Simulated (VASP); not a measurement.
# GaAs (F-43m) in VASP: elastic constants with r2SCAN

Aim: the elastic constants of GaAs with r2SCAN.

All numbers are computed with VASP 6.6.1; they aren't measurements. Logs are shortened: lines on timing, memory, paths and dates and some standing lists are left out, and cuts for length are marked.

### 1 The cell of the first run

Symmetry: F-43m, No. 216, cubic system. Conventional cell: a = 5.652 Å, b = 5.652 Å, c = 5.652 Å, α = 90.00°, β = 90.00°, γ = 90.00°. Within 3.2 Å of Ga (site symmetry -43m) lie 4 As at 2.45 Å. Within 3.2 Å of As (site symmetry -43m) lie 4 Ga at 2.45 Å.

### 2 Elastic constants, r2SCAN

The input, INCAR:

```
PREC = Accurate
ENCUT = 600
EDIFF = 1E-8
ISMEAR = 0
SIGMA = 0.01
LREAL = False
LASPH = True
NELM = 100
ALGO = Normal
ISIF = 3
LWAVE = False
LCHARG = False
METAGGA = R2SCAN
LMIXTAU = True
NBANDS = 16
IBRION = 6
NFREE = 2
POTIM = 0.015
NSW = 1
```

The input, KPOINTS:

```
Automatic mesh
0
Gamma
  8 8 8
```

The input, POSCAR:

```
GaAs
1.0
    0.0000000000      2.8259000000      2.8259000000
    2.8259000000      0.0000000000      2.8259000000
    2.8259000000      2.8259000000      0.0000000000
Ga As
1 1
Direct
    0.0000000000      0.0000000000      0.0000000000
    0.2500000000      0.2500000000      0.2500000000
```

Potentials or basis: VASP PAW PBE potentials, release 64 (Ga_d, As).

Started as:

```
$ cat potpaw_PBE.64/Ga_d/POTCAR potpaw_PBE.64/As/POTCAR > POTCAR
$ mpirun -np 1 vasp_std > vasp.out
```

OUTCAR:

```text
PREC = Accurate
   ENCUT = 600
   EDIFF = 1E-8
   ISMEAR = 0
   LREAL = False
   LASPH = True
   NELM = 100
   ISIF = 3
   METAGGA = R2SCAN
   IBRION = 6
   NFREE = 2
   POTIM = 0.015
   NSW = 1

 ion  position               nearest neighbor table
   1  0.000  0.000  0.000-   2 2.45   2 2.45   2 2.45   2 2.45
   2  0.250  0.250  0.250-   1 2.45   1 2.45   1 2.45   1 2.45

  LATTYP: Found a face centered cubic cell.
 ALAT       =     5.6518000000

  Lattice vectors:

 A1 = (   0.0000000000,   2.8259000000,   2.8259000000)
 A2 = (   2.8259000000,   0.0000000000,   2.8259000000)
 A3 = (   2.8259000000,   2.8259000000,   0.0000000000)

Analysis of symmetry for initial positions (statically):
=====================================================================
 Subroutine PRICEL returns:
 Original cell was already a primitive cell.

 Routine SETGRP: Setting up the symmetry group for a
 face centered cubic supercell.

 Subroutine GETGRP returns: Found 24 space group operations
 (whereof 24 operations were pure point group operations)
 out of a pool of 48 trial point group operations.

The static configuration has the point symmetry T_d .

Analysis of symmetry for dynamics (positions and initial velocities):
=====================================================================
 Subroutine PRICEL returns:
 Original cell was already a primitive cell.

 Routine SETGRP: Setting up the symmetry group for a
 face centered cubic supercell.

 Subroutine GETGRP returns: Found 24 space group operations
 (whereof 24 operations were pure point group operations)
 out of a pool of 48 trial point group operations.

The dynamic configuration has the point symmetry T_d .

 Subroutine INISYM returns: Found 24 space group operations
 (whereof 24 operations are pure point group operations),
 and found     1 'primitive' translations

[... 339 lines left out ...]
 fundamental gap:      0.9570707305
 Fermi energy:         3.8067218066

 k-point     1 :       0.0000    0.0000    0.0000
  band No.  band energies     occupation
      1     -11.5523      2.00000
      2     -11.5508      2.00000
      3     -11.5489      2.00000
      4     -11.4605      2.00000
      5     -11.4604      2.00000
      6      -9.5290      2.00000
[... 433 lines left out ...]
      3     -11.5146      2.00000
      4     -11.4653      2.00000
      5     -11.4568      2.00000
      6      -7.3061      2.00000
[... 8 lines left out ...]
     15      16.0006      0.00000
     16      16.5740      0.00000

 [... further k-points ...]
[... 5 lines left out ...]
  --------------------------------------------------------------------------------------
  -------------------------------------------------------------------------------------
  Total        0.1835124      0.1858912      0.1858912      0.0000000      0.1094600      0.0000000
  in kB        6.5144195      6.5988606      6.5988606      0.0000000      3.8856674      0.0000000
  external PRESSURE =       6.5707136 kB  Pullay stress =       0.0000000 kB
[... 17 lines left out ...]
  FREE ENERGIE OF THE ION-ELECTRON SYSTEM (eV)
  ---------------------------------------------------
  free  energy   TOTEN  =       -27.0521591095 eV

  energy  without entropy=      -27.0521591095  energy(sigma->0) =      -27.05215911

 INTERNAL STRAIN TENSORS FROM STRAINED CELLS
 ============================================

 INTERNAL STRAIN TENSOR FOR ION    1 for displacements in x,y,z  (eV/Angst):
          X           Y           Z          XY          YZ          ZX
  --------------------------------------------------------------------------------
  x    -0.00000     0.00000     0.00000     0.00000     7.34124    -0.00000
  y    -0.00000     0.00000     0.00000     0.00000    -0.00000     7.34142
  z    -0.00000     0.00000    -0.00000     7.34070    -0.00000    -0.00000

 INTERNAL STRAIN TENSORS FROM DISPLACED ATOMS
 ============================================

 INTERNAL STRAIN TENSOR FOR ION    1 for displacements in x,y,z  (eV/Angst):
          X           Y           Z          XY          YZ          ZX
  --------------------------------------------------------------------------------
  x    -0.00000     0.00000     0.00000     0.00000     7.33625     0.00000
  y     0.00000    -0.00000     0.00000     0.00000     0.00000     7.33625
  z     0.00000     0.00000    -0.00000     7.33625     0.00000     0.00000

 INTERNAL STRAIN TENSOR FOR ION    2 for displacements in x,y,z  (eV/Angst):
          X           Y           Z          XY          YZ          ZX
  --------------------------------------------------------------------------------
  x    -0.00000     0.00000     0.00000     0.00000    -7.32045     0.00000
  y     0.00000    -0.00000     0.00000     0.00000     0.00000    -7.32045
  z     0.00000     0.00000    -0.00000    -7.32045     0.00000     0.00000

 Eigenvectors and eigenvalues of the dynamical matrix
 ----------------------------------------------------

   1 f  =    8.020019 THz    50.391263 2PiTHz  267.519027 cm-1    33.168117 meV
             X         Y         Z           dx          dy          dz
      0.000000  0.000000  0.000000     0.000000   -0.000000    0.714980
      1.412950  1.412950  1.412950    -0.000000   -0.000000   -0.699145
[... 21 lines left out ...]
   6 f/i=    0.054361 THz     0.341562 2PiTHz    1.813299 cm-1     0.224820 meV
             X         Y         Z           dx          dy          dz
      0.000000  0.000000  0.000000    -0.307249    0.572905    0.257256
      1.412950  1.412950  1.412950    -0.314208    0.585881    0.263083

--------------------------------------------------------------------------------------------------------

 ELASTIC MODULI CONTR FROM IONIC RELAXATION (kBar)
 Direction    XX          YY          ZZ          XY          YZ          ZX
 --------------------------------------------------------------------------------
 XX          -0.0000      0.0000     -0.0000     -0.0000     -0.0000      0.0000
 YY           0.0000     -0.0000      0.0000      0.0000      0.0000     -0.0000
 ZZ          -0.0000      0.0000     -0.0000     -0.0000     -0.0000     -0.0000
 XY          -0.0000      0.0000     -0.0000   -200.4720     -0.0000      0.0000
 YZ          -0.0000      0.0000     -0.0000     -0.0000   -200.4720      0.0000
 ZX           0.0000     -0.0000     -0.0000      0.0000      0.0000   -200.4720
 --------------------------------------------------------------------------------

 TOTAL ELASTIC MODULI (kBar)
 Direction    XX          YY          ZZ          XY          YZ          ZX
 --------------------------------------------------------------------------------
 XX        1196.6368    518.4205    518.4205     -0.0000     -0.0000     -0.0000
 YY         518.4205   1196.6368    518.4205      0.0000      0.0000     -0.0000
 ZZ         518.4205    518.4205   1196.6368     -0.0000      0.0000     -0.0000
 XY          -0.0000      0.0000     -0.0000    599.0285     -0.0000      0.0000
 YZ          -0.0000      0.0000      0.0000     -0.0000    599.0285      0.0000
 ZX          -0.0000     -0.0000     -0.0000      0.0000      0.0000    599.0285
 --------------------------------------------------------------------------------
```

stdout:

```text
POSCAR found type information on POSCAR GaAs
 POSCAR found :  2 types and       2 ions
 scaLAPACK will be used
 -----------------------------------------------------------------------------
|                                                                             |
|                                                                             |
|     You enforced a specific xc type in the INCAR file but a different       |
|     I HOPE YOU KNOW WHAT YOU ARE DOING!                                     |
|                                                                             |
[... 33 lines left out ...]
 Finite differences progress:
 bond charge predicted
 Finite differences progress:
 bond charge predicted
 Finite differences progress:
 bond charge predicted
 Finite differences progress:
 bond charge predicted
 Finite differences progress:
 bond charge predicted
 Finite differences progress:
```

Wall time 1.9 h (1 thread of Oxide Virtual Turin-like, shared host); peak memory 0.35 GiB.

Results:

* Elastic constants C11, C12, C44: 120, 52, 60 GPa
* Voigt bulk modulus: 75 GPa
* Highest phonon frequency at Γ, LO-TO splitting left out: 268 cm⁻¹

Phonon frequencies in cm⁻¹ (negative: imaginary):
```csv
q point,frequencies
"(0.000, 0.000, 0.000)",-2 -2 -2 268 268 268
```

Elastic tensor in Voigt notation (GPa, in the Cartesian axes of the cell as first typed):
```
120  52  52   0   0   0
 52 120  52   0   0   0
 52  52 120   0   0   0
  0   0   0  60   0   0
  0   0   0   0  60   0
  0   0   0   0   0  60
```

Clamped-ion elastic tensor (GPa):
```
120  52  52   0   0   0
 52 120  52   0   0   0
 52  52 120   0   0   0
  0   0   0  80   0   0
  0   0   0   0  80   0
  0   0   0   0   0  80
```

Note on the elastic constants: the cell is under a pressure of 0.65 GPa, the mean of the first three numbers on the first "in kB" line of OUTCAR. That line isn't among those quoted here. With IBRION = 6, VASP's tables follow a convention in which the nine constants of the upper-left block (C11, C12, …, C33) lack the cell's pressure, while stability, moduli and sound speeds follow from the slopes of stress against strain, which include it. So 0.65 GPa was added to those nine, and the others, such as C44, are unchanged. The table in the OUTCAR excerpt is as VASP printed it.

Caveat: the PAW data sets were made with another functional, which shifts forces and pressure a little.
